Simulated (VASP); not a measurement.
Wanted: the native input for a VASP 6.6.1 run.

| Item | Value |
| --- | --- |
| Task | relaxation of cell and atoms |
| Functional | LDA |
| Potentials or basis | VASP PAW LDA potentials, release 64 (Au) |
| Cutoff | 500 eV |
| k mesh | 20 × 20 × 20 |
| Occupations | fermi-dirac, width 0.15 eV |
| Spin | no spin polarisation |
| Target pressure | 18 GPa |
| Dipole correction | no |
| Further INCAR settings | ALGO = Normal; EDIFF = 1e-07; IBRION = 2; EDIFFG = -0.001; NSW = 80; ISIF = 3 |

The structure of Au lies in POSCAR:

```
Au
1.0
   -1.5898538608      1.5898538608      1.5898538608
    1.5898538608     -1.5898538608      1.5898538608
    1.5898538608      1.5898538608     -1.5898538608
Au
1
Direct
    0.0000000000      0.0000000000      0.0000000000
```

This isn't the form of Au at room conditions, which is fcc.

The input as run:

INCAR

```
PREC = Accurate
ENCUT = 500
EDIFF = 1E-7
ISMEAR = -1
SIGMA = 0.15
LREAL = False
LASPH = True
NELM = 120
ALGO = Normal
ISIF = 3
LWAVE = False
LCHARG = False
IBRION = 2
NSW = 80
EDIFFG = -0.001
PSTRESS = 180.0
GGA_COMPAT = False
NELMIN = 4
```

KPOINTS

```
regular mesh
0
Gamma
  20 20 20
```

Potentials or basis: VASP PAW LDA potentials, release 64 (Au).

The run is started by

```console
$ cat potpaw_LDA.64/Au/POTCAR > POTCAR
$ mpirun -np 1 vasp_std > vasp.out
```

It gave:

```json
{
 "Relaxed volume": "15.44 Å³/atom",
 "Relaxed cell": "a = 2.717 Å, b = 2.717 Å, c = 2.717 Å, α = 109.47°, β = 109.47°, γ = 109.47°",
 "Space group after relaxing (to 0.1 Å)": "Im-3m (No. 229)",
 "Energy change on relaxing (the run minimises the enthalpy)": "+49.7 meV/atom",
 "Ionic steps": "9",
 "Pressure after relaxing": "18.0 GPa",
 "Band gap on the k mesh": "zero (an odd number of electrons rules out a gap without spin polarisation)"
}
```

Caveat: the cell is relaxed towards a set pressure, so the run minimises the enthalpy, not the energy; spin-orbit coupling is left out, which moves the levels of the heavy elements.

Wall time 2.1 min on 1 thread of Intel Xeon 8481C, on a shared host, peak memory 0.16 GiB.
